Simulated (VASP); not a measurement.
# LiNbO3 (C2/m) in VASP: a series of runs

The runs below take LiNbO3 through single point, with LDA.

Program: VASP 6.6.1. These are calculated values, not measurements. Logs are shortened: lines on timing, memory, paths and dates and some standing lists are left out, and cuts for length are marked.

### 1 The cell of the first run

The structure is monoclinic, space group C2/m (No. 12). The conventional cell has a = 4.888 Å, b = 9.190 Å, c = 4.637 Å, α = 90.00°, β = 105.73°, γ = 90.00°. Within 2.7 Å of Li (site symmetry 2) lie 6 O at 1.96 to 2.08 Å and 1 Li at 2.62 Å. Nb (site symmetry 2) has 6 O at 1.93 to 1.97 Å within 2.6 Å. Within 3.2 Å of O (site symmetry m) lie 2 Nb at 1.96 Å and 2 Li at 2.04 Å and 12 O at 2.63 to 3.13 Å. Within 3.2 Å of O (site symmetry 1) lie 2 Nb at 1.93 to 1.97 Å and 2 Li at 1.96 to 2.08 Å and 11 O at 2.52 to 3.10 Å.

### 2 Single point, LDA (10.02 Å³/atom)

Contents of INCAR:

```
PREC = Accurate
ENCUT = 520
EDIFF = 1E-7
ISMEAR = 0
SIGMA = 0.02
LREAL = F
LASPH = T
NELM = 80
ALGO = Normal
ISIF = 2
LWAVE = F
LCHARG = F
GGA = CA
NBANDS = 45
```

Contents of KPOINTS:

```
Automatic mesh
0
Gamma
  6 6 6
```

Contents of POSCAR:

```
LiNbO3
1.0
    2.4436226968     -4.5952017601     -0.0261198264
    2.4436226968      4.5952017601     -0.0261198264
   -1.2092054453      0.0000000000      4.4765641353
Li Nb O
2 2 6
Direct
    0.3577150853      0.6422849147      0.5000000000
    0.6422849147      0.3577150853      0.5000000000
    0.1585467940      0.8414532060      0.0000000000
    0.8414532060      0.1585467940      0.0000000000
    0.7735616903      0.7735616903      0.7697727846
    0.2264383097      0.2264383097      0.2302272154
    0.0552773854      0.4451130357      0.7507095616
    0.5548869643      0.9447226146      0.2492904384
    0.9447226146      0.5548869643      0.2492904384
    0.4451130357      0.0552773854      0.7507095616
```

Potentials or basis: VASP PAW LDA potentials, release 64 (Li_sv, Nb_sv, O).

Run with:

```bash
> cat potpaw_LDA.64/Li_sv/POTCAR potpaw_LDA.64/Nb_sv/POTCAR potpaw_LDA.64/O/POTCAR > POTCAR
> mpirun -np 1 vasp_std > vasp.out
```

OUTCAR:

```text
PREC = Accurate
   ENCUT = 520
   EDIFF = 1E-7
   ISMEAR = 0
   LREAL = F
   LASPH = T
   NELM = 80
   ISIF = 2
   GGA = CA

 ion  position               nearest neighbor table
   1  0.358  0.642  0.500-   7 1.96   8 1.96   5 2.04   6 2.04   9 2.08  10 2.08
   2  0.642  0.358  0.500-   9 1.96  10 1.96   5 2.04   6 2.04   7 2.08   8 2.08
   3  0.159  0.841  0.000-   9 1.93  10 1.93   5 1.96   6 1.96   7 1.97   8 1.97   4 2.91   4 2.97
                             4 2.97
   4  0.841  0.159  0.000-   7 1.93   8 1.93   5 1.96   6 1.96   9 1.97  10 1.97   3 2.91   3 2.97
                             3 2.97
   5  0.774  0.774  0.770-   3 1.96   4 1.96   1 2.04   2 2.04
   6  0.226  0.226  0.230-   3 1.96   4 1.96   1 2.04   2 2.04
   7  0.055  0.445  0.751-   4 1.93   1 1.96   3 1.97   2 2.08
   8  0.555  0.945  0.249-   4 1.93   1 1.96   3 1.97   2 2.08
   9  0.945  0.555  0.249-   3 1.93   2 1.96   4 1.97   1 2.08
  10  0.445  0.055  0.751-   3 1.93   2 1.96   4 1.97   1 2.08

  LATTYP: Found a base centered monoclinic cell.
 ALAT       =     4.8875245798
 B/A-ratio  =     1.8803800104
 C/A-ratio  =     0.9487428098
 COS(beta)  =    -0.2710766657

  Lattice vectors:

 A1 = (   2.4436226968,  -4.5952017601,  -0.0261198264)
 A2 = (   2.4436226968,   4.5952017601,  -0.0261198264)
 A3 = (  -1.2092054453,   0.0000000000,   4.4765641353)

Analysis of symmetry for initial positions (statically):
=====================================================================
 Subroutine PRICEL returns:
 Original cell was already a primitive cell.

 Routine SETGRP: Setting up the symmetry group for a
 base centered monoclinic supercell.

 Subroutine GETGRP returns: Found  4 space group operations
 (whereof  4 operations were pure point group operations)
 out of a pool of  4 trial point group operations.

The static configuration has the point symmetry C_2h.

Analysis of symmetry for dynamics (positions and initial velocities):
=====================================================================
 Subroutine PRICEL returns:
 Original cell was already a primitive cell.

 Routine SETGRP: Setting up the symmetry group for a
 base centered monoclinic supercell.

 Subroutine GETGRP returns: Found  4 space group operations
 (whereof  4 operations were pure point group operations)
 out of a pool of  4 trial point group operations.

The dynamic configuration has the point symmetry C_2h.

 Subroutine INISYM returns: Found  4 space group operations
 (whereof  4 operations are pure point group operations),
 and found     1 'primitive' translations

----------------------------------------------------------------------------------------

                                     Primitive cell

  volume of cell :     100.2439

  direct lattice vectors                    reciprocal lattice vectors
     2.443622697 -4.595201760 -0.026119826     0.205206732 -0.108809151  0.055430256
     2.443622697  4.595201760 -0.026119826     0.205206732  0.108809151  0.055430256
    -1.209205445  0.000000000  4.476564135     0.002394678  0.000000000  0.224032456

  length of vectors
     5.204599249  5.204599249  4.637003803     0.238792269  0.238792269  0.224045254

  position of ions in fractional coordinates (direct lattice)
     0.357715085  0.642284915  0.500000000
     0.642284915  0.357715085  0.500000000
     0.158546794  0.841453206  0.000000000
     0.841453206  0.158546794  0.000000000
     0.773561690  0.773561690  0.769772785
     0.226438310  0.226438310  0.230227215
     0.055277385  0.445113036  0.750709562
     0.554886964  0.944722615  0.249290438
     0.944722615  0.554886964  0.249290438
     0.445113036  0.055277385  0.750709562

  ion indices of the primitive-cell ions
   primitive index   ion index
                 1           1
                 2           2
                 3           3
                 4           4
                 5           5
                 6           6
                 7           7
                 8           8
                 9           9
                10          10

----------------------------------------------------------------------------------------

 KPOINTS: Automatic mesh

Automatic generation of k-mesh.
 Grid dimensions read from file:
 generate k-points for:    6    6    6

 Generating k-lattice:

  Cartesian coordinates                     Fractional coordinates (reciprocal lattice)
     0.034201122 -0.018134858  0.009238376     0.166666667 -0.000000000  0.000000000
     0.034201122  0.018134858  0.009238376    -0.000000000  0.166666667  0.000000000
     0.000399113  0.000000000  0.037338743     0.000000000  0.000000000  0.166666667

  Length of vectors
     0.039798711  0.039798711  0.037340876

  Shift w.r.t. Gamma in fractional coordinates (k-lattice)
     0.000000000  0.000000000  0.000000000

 Subroutine IBZKPT returns following result:
 ===========================================

 Found     68 irreducible k-points:

 Following reciprocal coordinates:
            Coordinates               Weight
  0.000000  0.000000  0.000000      1.000000
  0.166667 -0.000000  0.000000      4.000000
  0.333333  0.000000 -0.000000      4.000000
  0.500000  0.000000  0.000000      2.000000
  0.166667  0.166667  0.000000      2.000000
  0.333333  0.166667 -0.000000      4.000000
[... 16 lines left out ...]
 -0.333333  0.166667  0.166667      4.000000
 -0.166667  0.166667  0.166667      4.000000
 [... further k-points ...]
   k-points           NKPTS =     68   k-points in BZ     NKDIM =     68   number of bands    NBANDS=     45
   number of dos      NEDOS =    301   number of ions     NIONS =     10
   total plane-waves  NPLWV =  57600
   dimension x,y,z NGX =    40 NGY =   40 NGZ =   36
   dimension x,y,z NGXF=    80 NGYF=   80 NGZF=   72
   ions per type =               2   2   6
   NGX,Y,Z   is equivalent  to a cutoff of  12.78, 12.78, 12.91 a.u.
   NGXF,Y,Z  is equivalent  to a cutoff of  25.55, 25.55, 25.81 a.u.
 SYSTEM =  unknown system
   PREC   = accura    normal or accurate (medium, high low for compatibility)
   ISTART =      0    job   : 0-new  1-cont  2-samecut
   ICHARG =      2    charge: 1-file 2-atom 10-const
   ISPIN  =      1    spin polarized calculation?
   LNONCOLLINEAR =      F non collinear calculations
   LSORBIT =      F    spin-orbit coupling
   LASPH  =      T    aspherical Exc in radial PAW
   ENCUT  =  520.0 eV  38.22 Ry    6.18 a.u.   9.68  9.68  8.62*2*pi/ulx,y,z
   NELM   =     80;   NELMIN=  2; NELMDL= -5     # of ELM steps
   EDIFF  = 0.1E-06   stopping-criterion for ELM
   LREAL  =      F    real-space projection
   EDIFFG = 0.1E-05   stopping-criterion for IOM
   NSW    =      0    number of steps for IOM
   IBRION =     -1    ionic relax: 0-MD 1-quasi-New 2-CG
   NFREE  =      0    steps in history (QN), initial steepest desc. (CG)
   ISIF   =      2    stress and relaxation
   ISYM   =      2    0-nonsym 1-usesym 2-fastsym
   POTIM  = 0.5000    time-step for ionic-motion
   TEBEG  =    0.0;   TEEND  =   0.0 temperature during run
   PSTRESS=    0.0 pullay stress
   NELECT =      68.0000    total number of electrons
   NUPDOWN=      -1.0000    fix difference up-down
   EMIN   =  10.00;   EMAX   =-10.00  energy-range for DOS
   EFERMI =   0.00;   METHOD = LEGACY
   ISMEAR =     0;   SIGMA  =   0.02  broadening in eV -4-tet -1-fermi 0-gaus
   EFERMI_NEDOS =   21; number of points for ismear=-14 and -15
   IALGO  =     38    algorithm
   IMIX   =      4    mixing-type and parameters
     AMIX     =   0.40;   BMIX     =  1.00
     AMIX_MAG =   1.60;   BMIX_MAG =  1.00
  volume/ion in A,a.u.               =      10.02        67.65
  Fermi-wavevector in a.u.,A,eV,Ry     =   1.438440  2.718258 28.151961  2.069111
  Thomas-Fermi vector in A             =   2.557407
   LORBIT       =      0    0 simple, 1 ext, 2 COOP (PROOUT), +10 PAW based schemes
   GGA     = CA    functional components
   LHFCALC =     F    Hartree Fock is set to
   AEXX    =    0.0000 exact exchange contribution
   IVDW    =     0    specifies the selected vdW correction
   LEPSILON=     F    determine dielectric tensor
   LRPA    =     F    only Hartree local field effects (RPA)
 non-spin polarized calculation
 Gauss-broadening in eV      SIGMA  =   0.02
  energy-cutoff  :      520.00
  volume of cell :      100.24
 maximum number of plane-waves:      2720
   NGX = 19   NGY = 19   NGZ = 17

 number of electron      68.0000010 magnetization

 Free energy of the ion-electron system (eV)
  ---------------------------------------------------
  ext. energy  EPLUGINS =         0.00000000
  ---------------------------------------------------
  free energy    TOTEN  =       -86.49711326 eV

  energy without entropy =      -86.49711326  energy(sigma->0) =      -86.49711326

 E-fermi :   4.1179     XC(G=0): -11.5410

 val. band max:        4.0021448510   @ k =   0.1667   0.1667   0.0000
 cond. band min:       6.9818198071   @ k =   0.5000   0.5000   0.0000
 fundamental gap:      2.9796749561
 Fermi energy:         4.1179149773

 k-point     1 :       0.0000    0.0000    0.0000
  band No.  band energies     occupation
      1     -50.0896      2.00000
      2     -49.9436      2.00000
      3     -37.3358      2.00000
      4     -37.3055      2.00000
      5     -26.9981      2.00000
      6     -26.8761      2.00000
[... 37 lines left out ...]
     44      13.2301      0.00000
     45      13.2391      0.00000

 k-point     2 :       0.1667   -0.0000    0.0000
  band No.  band energies     occupation
      1     -50.0813      2.00000
      2     -49.9521      2.00000
      3     -37.3349      2.00000
      4     -37.3066      2.00000
      5     -26.9995      2.00000
      6     -26.8622      2.00000
[... 37 lines left out ...]
     44      13.1327      0.00000
     45      13.2346      0.00000

 k-point     3 :       0.3333    0.0000   -0.0000
  band No.  band energies     occupation
      1     -50.0601      2.00000
      2     -49.9736      2.00000
      3     -37.3327      2.00000
      4     -37.3091      2.00000
      5     -27.0135      2.00000
      6     -26.8113      2.00000
[... 997 lines left out ...]
     44      12.9973      0.00000
     45      13.4504      0.00000

 k-point    24 :      -0.1667    0.1667    0.1667
  band No.  band energies     occupation
      1     -50.0806      2.00000
      2     -49.9527      2.00000
      3     -37.3343      2.00000
      4     -37.3072      2.00000
      5     -26.9507      2.00000
      6     -26.8988      2.00000
[... 37 lines left out ...]
     44      13.0481      0.00000
     45      13.3846      0.00000

 [... further k-points ...]
[... 5 lines left out ...]
  --------------------------------------------------------------------------------------
  -------------------------------------------------------------------------------------
  Total        7.2922519      7.2600340      7.2275984      0.0000000      0.0000000     -0.0309973
  in kB      116.5505842    116.0356523    115.5172395      0.0000000      0.0000000     -0.4954236
  external PRESSURE =     116.0344920 kB  Pullay stress =       0.0000000 kB

 VOLUME and BASIS-vectors are now :
 -----------------------------------------------------------------------------
  energy-cutoff  :      520.00
  volume of cell :      100.24
      direct lattice vectors                 reciprocal lattice vectors
     2.443622697 -4.595201760 -0.026119826     0.205206732 -0.108809151  0.055430256
     2.443622697  4.595201760 -0.026119826     0.205206732  0.108809151  0.055430256
    -1.209205445  0.000000000  4.476564135     0.002394678  0.000000000  0.224032456

 POSITION                                       TOTAL-FORCE (eV/Angst)
 -----------------------------------------------------------------------------------
      1.83902      1.30766      2.21216        -0.000000     -0.006156      0.000000
      1.83902     -1.30766      2.21216        -0.000000      0.006156      0.000000
      2.44362      3.13809     -0.02612        -0.000000      0.008001      0.000000
      2.44362     -3.13809     -0.02612        -0.000000     -0.008001      0.000000
      2.84977      0.00000      3.40553        -0.025261      0.000000     -0.023284
      0.82827      0.00000      1.01880         0.025261      0.000000      0.023284
      0.31500      1.79137      3.34753         0.016414     -0.015898     -0.024029
      3.36304      1.79137      1.07680        -0.016414     -0.015898      0.024029
      3.36304     -1.79137      1.07680        -0.016414      0.015898      0.024029
      0.31500     -1.79137      3.34753         0.016414      0.015898     -0.024029
 -----------------------------------------------------------------------------------
    total drift:                               -0.000000     -0.000000     -0.000000

  FREE ENERGIE OF THE ION-ELECTRON SYSTEM (eV)
  ---------------------------------------------------
  free  energy   TOTEN  =       -86.4971132594 eV

  energy  without entropy=      -86.4971132594  energy(sigma->0) =      -86.49711326
```

Wall time 6 min (1 thread of Intel Xeon Platinum 8259CL at 2.50GHz (Skylake/Cascade Lake), shared host); peak memory 0.35 GiB.

Results:

| Property | Result |
| --- | --- |
| Free energy | -86.4971 eV |
| Largest force | 0.034 eV/Å |
| Band gap on the k mesh | 2.98 eV (least direct gap 3.08 eV) |

Forces on the atoms (eV/Å):
```
Li   0.000 -0.006  0.000
Li   0.000  0.006  0.000
Nb   0.000  0.008  0.000
Nb   0.000 -0.008  0.000
O   -0.025  0.000 -0.023
O    0.025  0.000  0.023
O    0.016 -0.016 -0.024
O   -0.016 -0.016  0.024
O   -0.016  0.016  0.024
O    0.016  0.016 -0.024
```

Caveat: the cutoff is under 1.25 times the usual one of these potentials, so pressure, stress and relaxed cells hold a basis-set (Pulay) error.

### 3 Single point, LDA (10.37 Å³/atom)

This run uses another cell than the first one, of 10.37 Å³/atom.

Contents of INCAR:

```
PREC     = Accurate       # precision mode
ENCUT    = 520            # plane-wave cutoff, eV
EDIFF    = 1E-6           # SCF threshold, eV
ISMEAR   = 0              # smearing method
SIGMA    = 0.02           # smearing width, eV
LREAL    = F              # projectors in reciprocal space
LASPH    = T              # aspherical terms in the spheres
NELM     = 80             # most SCF steps
ALGO     = Normal         # electronic algorithm
ISIF     = 2              # what is computed and relaxed
LWAVE    = F              # write WAVECAR
LCHARG   = T              # write CHGCAR
GGA      = CA             # functional
LELF     = T              # ELF
LVHAR    = T            
NBANDS   = 45             # bands
```

KPOINTS is that of step 2.

Contents of POSCAR:

```
LiNbO3
1.0
    2.4520985753     -4.6461241974     -0.0190357937
    2.4520985753      4.6461241974     -0.0190357937
   -1.1995436676      0.0000000000      4.5587503884
Li Nb O
2 2 6
Direct
    0.3551627650      0.6448372350      0.5000000000
    0.6448372350      0.3551627650      0.5000000000
    0.1579388306      0.8420611694      0.0000000000
    0.8420611694      0.1579388306      0.0000000000
    0.7773492046      0.7773492046      0.7748147661
    0.2226507954      0.2226507954      0.2251852339
    0.0504095345      0.4464576500      0.7530566867
    0.5535423500      0.9495904655      0.2469433133
    0.9495904655      0.5535423500      0.2469433133
    0.4464576500      0.0504095345      0.7530566867
```

Potentials or basis: VASP PAW LDA potentials, release 64 (Li_sv, Nb_sv, O).

Run with:

```bash
> cat potpaw_LDA.64/Li_sv/POTCAR potpaw_LDA.64/Nb_sv/POTCAR potpaw_LDA.64/O/POTCAR > POTCAR
> mpirun -np 1 vasp_std > vasp.out
```

Run time: 5.4 min. Hardware: 1 thread of Intel Xeon Platinum 8259CL at 2.50GHz (Skylake/Cascade Lake), shared host; peak memory 0.35 GiB.

The run converged. Its results:

- Free energy: -86.6998 eV
- Largest force: 0.039 eV/Å
- Band gap on the k mesh: 3.11 eV (least direct gap 3.16 eV)

Forces in eV/Å, atoms in the order of the input:
```
Li   0.000 -0.008  0.000
Li   0.000  0.008  0.000
Nb   0.000  0.016  0.000
Nb   0.000 -0.016  0.000
O   -0.021  0.000 -0.021
O    0.021  0.000  0.021
O    0.019 -0.016 -0.030
O   -0.019 -0.016  0.030
O   -0.019  0.016  0.030
O    0.019  0.016 -0.030
```

Levels at points of the mesh, in eV from the valence-band top:
| k point | band 30 | band 31 | band 32 | band 33 | band 34 | band 35 | band 36 | band 37 | band 38 | band 39 |
| --- | --- | --- | --- | --- | --- | --- | --- | --- | --- | --- |
| (0.00, 0.00, 0.00) | -0.95 | -0.90 | -0.60 | -0.44 | -0.12 | 3.85 | 3.95 | 4.53 | 4.54 | 4.62 |
| (0.50, 0.00, 0.00) | -1.04 | -0.96 | -0.60 | -0.34 | -0.22 | 3.66 | 3.73 | 4.20 | 4.61 | 5.00 |
| (0.50, 0.50, 0.00) | -1.13 | -0.82 | -0.81 | -0.38 | -0.05 | 3.11 | 3.74 | 4.10 | 4.74 | 4.97 |
| (0.00, 0.00, 0.50) | -1.00 | -0.70 | -0.41 | -0.34 | -0.25 | 3.87 | 4.01 | 4.47 | 4.50 | 4.70 |
| (0.50, 0.00, 0.50) | -1.05 | -1.05 | -0.72 | -0.60 | -0.51 | 3.61 | 3.62 | 4.01 | 4.63 | 4.81 |
| (0.50, 0.50, 0.50) | -1.10 | -1.01 | -0.92 | -0.44 | -0.31 | 3.65 | 3.70 | 4.21 | 4.73 | 4.81 |

Caveat: the cutoff is under 1.25 times the usual one of these potentials, so pressure, stress and relaxed cells hold a basis-set (Pulay) error.
